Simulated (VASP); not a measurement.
# AgI2 in VASP: single point with PBE

Aim: the single point of AgI2 with PBE.

Program: VASP 6.6.1. These are calculated values, not measurements. Logs are shortened: lines on timing, memory, paths and dates and some standing lists are left out, and cuts for length are marked.

### Step 1. The cell of the first run

The typed cell holds 6 atoms: a = 5.718 Å, b = 5.718 Å, c = 7.132 Å, α = 90.00°, β = 90.00°, γ = 60.00°.

### Step 2. Single point, PBE

INCAR

```
  PREC = Accurate
  ENCUT = 520
  EDIFF = 1E-6
  ISMEAR = -1
  SIGMA = 0.1
  LREAL = F
  LASPH = T
  NELM = 60
  ALGO = Normal
  ISIF = 2
  LWAVE = F
  LCHARG = T
  GGA = PE
  LELF = T
  LVHAR = T
  NBANDS = 34
```

KPOINTS

```
regular mesh
0
Gamma
  7 7 5
```

POSCAR

```
AgI2
1.0
    2.8587560000      4.9515090000      0.0000000000
   -2.8587560000      4.9515090000      0.0000000000
    0.0000000000      0.0000000000      7.1323280000
Ag I
2 4
Direct
    0.3333000000      0.3334000000      0.2500000000
    0.6666000000      0.6667000000      0.7500000000
    0.3333000000      0.3334000000      0.7500000000
    0.6666000000      0.6667000000      0.2500000000
    0.0000000000      0.0000000000      0.0000000000
    0.0000000000      0.0000000000      0.5000000000
```

Potentials or basis: VASP PAW PBE potentials, release 64 (Ag, I).

Started as:

```
$ cat potpaw_PBE.64/Ag/POTCAR potpaw_PBE.64/I/POTCAR > POTCAR
$ mpirun -np 1 vasp_std > vasp.out
```

OUTCAR:

```text
PREC = Accurate
   ENCUT = 520
   EDIFF = 1E-6
   ISMEAR = -1
   LREAL = F
   LASPH = T
   NELM = 60
   ISIF = 2
   GGA = PE

 ion  position               nearest neighbor table
   1  0.333  0.333  0.250-   4 3.30   4 3.30   4 3.30   3 3.57   3 3.57
   2  0.667  0.667  0.750-   3 3.30   3 3.30   3 3.30   4 3.57   4 3.57
   3  0.333  0.333  0.750-   2 3.30   2 3.30   2 3.30   1 3.57   1 3.57
   4  0.667  0.667  0.250-   1 3.30   1 3.30   1 3.30   2 3.57   2 3.57
   5  0.000  0.000  0.000-   6 3.57   6 3.57
   6  0.000  0.000  0.500-   5 3.57   5 3.57

  LATTYP: Found a hexagonal cell.
 ALAT       =     5.7175105811
 C/A-ratio  =     1.2474533976

  Lattice vectors:

 A1 = (   2.8587560000,  -4.9515090000,   0.0000000000)
 A2 = (   2.8587560000,   4.9515090000,   0.0000000000)
 A3 = (   0.0000000000,   0.0000000000,   7.1323280000)

Analysis of symmetry for initial positions (statically):
=====================================================================
 Subroutine PRICEL returns:
 Original cell was already a primitive cell.

 Routine SETGRP: Setting up the symmetry group for a
 hexagonal supercell.

 Subroutine GETGRP returns: Found  4 space group operations
 (whereof  2 operations were pure point group operations)
 out of a pool of 24 trial point group operations.

The static configuration has the point symmetry C_2 .
 The point group associated with its full space group is C_2v.

Analysis of symmetry for dynamics (positions and initial velocities):
=====================================================================
 Subroutine PRICEL returns:
 Original cell was already a primitive cell.

 Routine SETGRP: Setting up the symmetry group for a
 hexagonal supercell.

 Subroutine GETGRP returns: Found  4 space group operations
 (whereof  2 operations were pure point group operations)
 out of a pool of 24 trial point group operations.

The dynamic configuration has the point symmetry C_2 .
 The point group associated with its full space group is C_2v.

 Subroutine INISYM returns: Found  4 space group operations
 (whereof  2 operations are pure point group operations),
 and found     1 'primitive' translations

----------------------------------------------------------------------------------------

                                     Primitive cell

  volume of cell :     201.9184

[... 92 lines left out ...]
   LSORBIT =      F    spin-orbit coupling
   LASPH  =      T    aspherical Exc in radial PAW
   ENCUT  =  520.0 eV  38.22 Ry    6.18 a.u.  10.63 10.63 13.26*2*pi/ulx,y,z
   NELM   =     60;   NELMIN=  2; NELMDL= -5     # of ELM steps
   EDIFF  = 0.1E-05   stopping-criterion for ELM
   LREAL  =      F    real-space projection
   EDIFFG = 0.1E-04   stopping-criterion for IOM
   NSW    =      0    number of steps for IOM
   IBRION =     -1    ionic relax: 0-MD 1-quasi-New 2-CG
   NFREE  =      0    steps in history (QN), initial steepest desc. (CG)
   ISIF   =      2    stress and relaxation
   ISYM   =      2    0-nonsym 1-usesym 2-fastsym
   POTIM  = 0.5000    time-step for ionic-motion
   TEBEG  =    0.0;   TEEND  =   0.0 temperature during run
   PSTRESS=    0.0 pullay stress
   NELECT =      50.0000    total number of electrons
   NUPDOWN=      -1.0000    fix difference up-down
   EMIN   =  10.00;   EMAX   =-10.00  energy-range for DOS
   EFERMI =   0.00;   METHOD = LEGACY
   ISMEAR =    -1;   SIGMA  =   0.10  broadening in eV -4-tet -1-fermi 0-gaus
   EFERMI_NEDOS =   21; number of points for ismear=-14 and -15
   IALGO  =     38    algorithm
   IMIX   =      4    mixing-type and parameters
     AMIX     =   0.40;   BMIX     =  1.00
     AMIX_MAG =   1.60;   BMIX_MAG =  1.00
  volume/ion in A,a.u.               =      33.65       227.10
  Fermi-wavevector in a.u.,A,eV,Ry     =   1.028031  1.942697 14.379284  1.056848
  Thomas-Fermi vector in A             =   2.162006
   LORBIT       =      0    0 simple, 1 ext, 2 COOP (PROOUT), +10 PAW based schemes
   GGA     = PE    functional components
   LHFCALC =     F    Hartree Fock is set to
   AEXX    =    0.0000 exact exchange contribution
   IVDW    =     0    specifies the selected vdW correction
   LEPSILON=     F    determine dielectric tensor
   LRPA    =     F    only Hartree local field effects (RPA)
 non-spin polarized calculation
  energy-cutoff  :      520.00
  volume of cell :      201.92
 maximum number of plane-waves:      5468
 NGX is ok and might be reduce to    48
   NGX = 21   NGY = 21   NGZ = 27

 number of electron      49.9999993 magnetization

 Free energy of the ion-electron system (eV)
  ---------------------------------------------------
  ext. energy  EPLUGINS =         0.00000000
  ---------------------------------------------------
  free energy    TOTEN  =        -9.87605614 eV

  energy without entropy =       -9.64740005  energy(sigma->0) =       -9.76172809

 E-fermi :   3.6951     XC(G=0):  -9.0309

 val. band max:        3.6843238133   @ k =   0.4286  -0.4286   0.0000
 cond. band min:       3.7038018351   @ k =   0.4286  -0.4286   0.0000
 fundamental gap:      0.0194780218
 Fermi energy:         3.6951220836

 k-point     1 :       0.0000    0.0000    0.0000
  band No.  band energies     occupation
      1      -9.0124      2.00000
      2      -8.0743      2.00000
      3      -7.8085      2.00000
      4      -7.5889      2.00000
      5       0.0271      2.00000
      6       0.0272      2.00000
[... 877 lines left out ...]
     33      10.1529      0.00000
     34      10.3162      0.00000

 [... further k-points ...]
[... 5 lines left out ...]
  --------------------------------------------------------------------------------------
  -------------------------------------------------------------------------------------
  Total       -1.5636910     -1.5669313     -2.5365492      0.0000000      0.0000000      0.0000000
  in kB      -12.4075360    -12.4332475    -20.1269475      0.0000000      0.0000000      0.0000000
  external PRESSURE =     -14.9892437 kB  Pullay stress =       0.0000000 kB

 VOLUME and BASIS-vectors are now :
 -----------------------------------------------------------------------------
  energy-cutoff  :      520.00
  volume of cell :      201.92
      direct lattice vectors                 reciprocal lattice vectors
     2.858756000  4.951509000  0.000000000     0.174901251  0.100979318  0.000000000
    -2.858756000  4.951509000  0.000000000    -0.174901251  0.100979318  0.000000000
     0.000000000  0.000000000  7.132328000     0.000000000  0.000000000  0.140206676

 POSITION                                       TOTAL-FORCE (eV/Angst)
 -----------------------------------------------------------------------------------
     -0.00029      3.30117      1.78308        -0.000093      0.000173      0.000000
     -0.00029      6.60185      5.34925        -0.000093     -0.000173      0.000000
     -0.00029      3.30117      5.34925         0.000310      0.000048      0.000000
     -0.00029      6.60185      1.78308         0.000310     -0.000048      0.000000
      0.00000      0.00000      0.00000        -0.000217     -0.000000      0.000000
      0.00000      0.00000      3.56616        -0.000217     -0.000000      0.000000
 -----------------------------------------------------------------------------------
    total drift:                               -0.000018      0.000000      0.000000

  FREE ENERGIE OF THE ION-ELECTRON SYSTEM (eV)
  ---------------------------------------------------
  free  energy   TOTEN  =        -9.8760561362 eV

  energy  without entropy=       -9.6474000515  energy(sigma->0) =       -9.76172809
```

stdout:

```text
POSCAR found type information on POSCAR AgI
 POSCAR found :  2 types and       6 ions
 scaLAPACK will be used
 LDA part: xc-table for (Slater+PW92), standard interpolation
 POSCAR, INCAR and KPOINTS ok, starting setup
 FFT: planning ... GRIDC
 FFT: planning ... GRID_SOFT
 FFT: planning ... GRID
 WAVECAR not read
 entering main loop
```

It took 12 min on 1 thread of Oxide Virtual Turin-like, shared host; peak memory 0.47 GiB.

Results:

```
Free energy            : -9.8761 eV
Pressure               : -1.5 GPa
Band gap on the k mesh : zero (band 25 reaches 3.90 eV, above the bottom of band 26 at 2.83 eV)
```

Stress tensor (GPa, compression positive):
```
-1.24  0.00  0.00
 0.00 -1.24  0.00
 0.00  0.00 -2.01
```

Caveat: spin-orbit coupling is left out, which moves the levels of the heavy elements.
